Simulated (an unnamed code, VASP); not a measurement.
# Nb3Re: VASP beside the unnamed code

```
Nb Re
1.0
     3.92664    0.00000    0.00000
     0.00000    3.92664    0.00000
     0.00000    0.00000    3.92664
Nb Re
3 1
Direct
  0.00000 0.50000 0.50000
  0.50000 0.00000 0.50000
  0.50000 0.50000 0.00000
  0.00000 0.00000 0.00000
```

Alike in both runs: task relaxation of cell and atoms; functional PBE; k mesh 4 × 4 × 4; occupations gaussian, width 0.1 eV; no spin polarisation.

|  | VASP | unnamed code |
| --- | --- | --- |
| version | VASP 6.6.1 | unnamed code |
| potentials or method | VASP PAW PBE potentials, release 64 (Nb_sv, Re), cutoff 600 eV | scalar-relativistic, plane waves, PAW |
| valence electrons in the cell | 46 | 54 |

```csv
,VASP,unnamed code,unnamed code less VASP
"gap on the k mesh at the Fermi level, each at its own relaxed structure (eV)",none,none,-
relaxed volume (Å³/atom),17.65,17.69,+0.038
relaxed cell length with the largest relative difference (Å),4.133,4.136,+0.0030
```

A gap of «none» marks a metal or a gap that the smearing closes. VASP's potentials hold 46 valence electrons a cell and the unnamed code's 54, so a difference there can come from the potentials and not from the codes.

The k mesh is coarse, so the values compare programs but aren't converged. Neither program's run includes spin-orbit coupling. Noted on VASP's run: the volume moved by over 15 %.

Cost of the runs:

|  | VASP | unnamed code |
| --- | --- | --- |
| wall time | not given | 4.1 s |
| run on | 1 core | 1 thread |
| processor | Intel Xeon 6975P-C (Granite Rapids) | Intel Xeon 6975P-C (Granite Rapids) |
| launch command | `mpirun -np 1 vasp_std > vasp.out` | `dft run input.yaml --threads 1 --pin off --max-ram 2560MiB --backend cpu --events-out ev --progress --plain --runs-dir out` |

Each time is that of a single run on a host shared with other jobs, which can slow it. The unnamed code's time covers its whole relaxation, of 5 steps. The unnamed code was a development build.
